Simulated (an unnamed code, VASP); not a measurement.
Al3BN2: VASP beside the unnamed code

```xyz
6
Lattice="5.2834 0.0000 0.0000 -2.6417 4.5755 0.0000 0.0000 0.0000 2.6456" Properties=species:S:1:pos:R:3 pbc="T T T"
Al    2.6417    0.0000    1.3228
Al    1.3208    2.2878    1.3228
Al   -1.3208    2.2878    1.3228
B     0.0000    0.0000    0.0000
N     0.0000    3.0504    0.0000
N     2.6417    1.5252    0.0000
```

Change from the starting cell: species swapped into the GdCo3B2 type (P6/mmm, No. 191).

Alike in both runs: task single point; functional PBE; k mesh 6 × 6 × 6; occupations gaussian, width 0.1 eV; collinear spin.

|  | VASP | unnamed code |
| --- | --- | --- |
| version | VASP 6.6.1 | unnamed code |
| potentials or method | VASP PAW PBE potentials, release 64 (Al, B, N) | scalar-relativistic, plane waves, PAW |
| plane-wave cutoff (eV) | 520 | 420 |
| valence electrons in the cell | 22 | 22 |

```tsv
	VASP	unnamed code	unnamed code less VASP
gap on the k mesh at the Fermi level (eV)	none	none	-
pressure (GPa)	-0.2	0.0	+0.18
net moment per atom (μB)	0.00	0.00	-0.001
```

A gap of «none» marks a metal or a gap that the smearing closes. The unnamed code's warnings: seeded moment not kept.

The k mesh is coarse, so the values compare programs but aren't converged.

Run times:

|  | VASP | unnamed code |
| --- | --- | --- |
| wall time | not given | 13 s |
| run on | 1 core | 1 thread |
| processor | AMD EPYC 7R13 | Intel Xeon at 2.7 GHz |
| launch command | `mpirun -np 1 vasp_std > vasp.out` | `dft run input.yaml --threads 1 --pin off --max-ram 2560MiB --backend cpu --events-out ev --progress --plain --runs-dir out` |

Each run was timed once on a host shared with other jobs, which can slow it. A run may also have computed things that aren't shown. The unnamed code was a development build.
